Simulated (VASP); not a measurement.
## Cd2HgS3: single point with PBE

Crystal: Cd2HgS3.

```
Cd Hg S
1.0
     4.20830    0.00000    0.00000
    -2.10415    3.64450    0.00000
     0.00000    0.00000   10.28997
Cd Hg S
2 1 3
Direct
  0.00000 0.00000 0.00164
  0.66667 0.33333 0.33307
  0.33333 0.66667 0.66591
  0.00000 0.00000 0.75203
  0.33333 0.66667 0.41417
  0.66667 0.33333 0.08319
```

```
Program                : VASP 6.6.1
Task                   : single point
Functional             : PBE
Potentials or basis    : VASP PAW PBE potentials, release 64 (Cd, Hg, S)
Cutoff                 : 520 eV
k mesh                 : 12 × 12 × 4
Occupations            : gaussian, width 0.01 eV
Spin                   : no spin polarisation
Dipole correction      : no
Further INCAR settings : ALGO = Normal; EDIFF = 1e-06; NBANDS = 36
```

```json
{
 "Pressure": "0.3 GPa",
 "Band gap on the k mesh": "0.36 eV"
}
```

Levels at points of the mesh, in eV from the valence-band top:
| k point | band 24 | band 25 | band 26 | band 27 | band 28 | band 29 | band 30 | band 31 |
| --- | --- | --- | --- | --- | --- | --- | --- | --- |
| (0.00, 0.00, 0.00) | -0.61 | -0.07 | 0.00 | 0.00 | 0.36 | 2.18 | 2.59 | 6.25 |
| (0.50, 0.00, 0.00) | -1.65 | -1.44 | -1.22 | -1.00 | 2.84 | 3.51 | 3.54 | 3.96 |
| (0.00, 0.00, 0.50) | -0.44 | -0.44 | -0.08 | -0.08 | 1.35 | 1.93 | 2.52 | 5.87 |
| (0.50, 0.00, 0.50) | -1.73 | -1.61 | -0.81 | -0.80 | 2.28 | 3.74 | 3.82 | 4.43 |

Wall time 3.5 min on 1 thread of Intel(R) Xeon(R) 6975P-C (Granite Rapids) (shared host), peak memory 0.51 GiB.

Caveat: spin-orbit coupling is left out, which moves the levels of the heavy elements.
